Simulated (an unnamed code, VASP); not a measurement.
## Two plane-wave programs on Cu3O2

Contents of INCAR:

```
SYSTEM = Cu3O2
PREC = Accurate
ENCUT = 820
EDIFF = 1E-6
ISMEAR = 0
SIGMA = 0.15
LREAL = .FALSE.
LASPH = .TRUE.
NELM = 120
ALGO = Normal
ISIF = 2
LWAVE = .FALSE.
LCHARG = .FALSE.
NBANDS = 42
GGA_COMPAT = .FALSE.
```

The input KPOINTS:

```
regular mesh
0
G
  14 14 14
  0 0 0
```

File POSCAR:

```
Cu3O2
1.0
   -1.9550019901      1.9550019901      3.5884925292
    1.9550019901     -1.9550019901      3.5884925292
    1.9550019901      1.9550019901     -3.5884925292
Cu O
3 2
Direct
    0.2500000000      0.7500000000      0.5000000000
    0.7500000000      0.2500000000      0.5000000000
    0.0000000000      0.0000000000      0.0000000000
    0.0000000000      0.5000000000      0.5000000000
    0.5000000000      0.0000000000      0.5000000000
```

Input for the unnamed code:

```yaml
crystal:
  lattice:
    - [-1.9550019901, 1.9550019901, 3.5884925292]
    - [1.9550019901, -1.9550019901, 3.5884925292]
    - [1.9550019901, 1.9550019901, -3.5884925292]
  atoms:
    - { symbol: Cu, position: [0.25, 0.75, 0.5] }
    - { symbol: Cu, position: [0.75, 0.25, 0.5] }
    - { symbol: Cu, position: [0.0, 0.0, 0.0] }
    - { symbol: O, position: [0.0, 0.5, 0.5] }
    - { symbol: O, position: [0.5, 0.0, 0.5] }
basis:
  ecutwfc: 520.0
kpoints:
  mp_grid: { grid: [14, 14, 14] }
hamiltonian:
  xc: lda
  pseudopotentials: { kind: paw, paw: { folder: soft_1 } }
scf:
  occupations: { method: gaussian, width: 0.15 }
output:
  forces: true
  stress: true
  eigenvalues: true
  write_density: true
  write_potential: true
  elf: true
  volumetric_format: npy
```

Alike in both runs: task single point; functional LDA; k mesh 14 × 14 × 14; occupations gaussian, width 0.15 eV; no spin polarisation.

|  | VASP | unnamed code |
| --- | --- | --- |
| version | VASP 6.6.1 | unnamed code |
| potentials or method | VASP PAW LDA potentials, release 64 (Cu_sv_GW, O) | scalar-relativistic, plane waves, PAW |
| plane-wave cutoff (eV) | 820 | 520 |
| valence electrons in the cell | 69 | 69 |

```csv
,VASP,unnamed code,unnamed code less VASP
gap on the k mesh at the Fermi level (eV),none,none,-
pressure (GPa),0.0,0.0,+0.02
"traceless stress, the component that is largest in VASP (GPa)",0.99,-0.07,-1.058
```

The unnamed code warns that its potentials were made for another functional, while VASP's fit it. LDA's correlation is that of Perdew and Zunger in VASP and of Perdew and Wang (1992) in the unnamed code. A gap of «none» marks a metal or a gap that the smearing closes.

Run times:

- unnamed code: 36 s of wall time on 4 threads of an Arm Neoverse N1, started by `dft run input.yaml --threads 4 --pin off --max-ram 8192MiB --backend cpu --events-out ev --progress --plain --runs-dir out`.

Each run was timed once on a shared host, so it is rough. A time includes anything else that the run computed. The unnamed code was a development build.
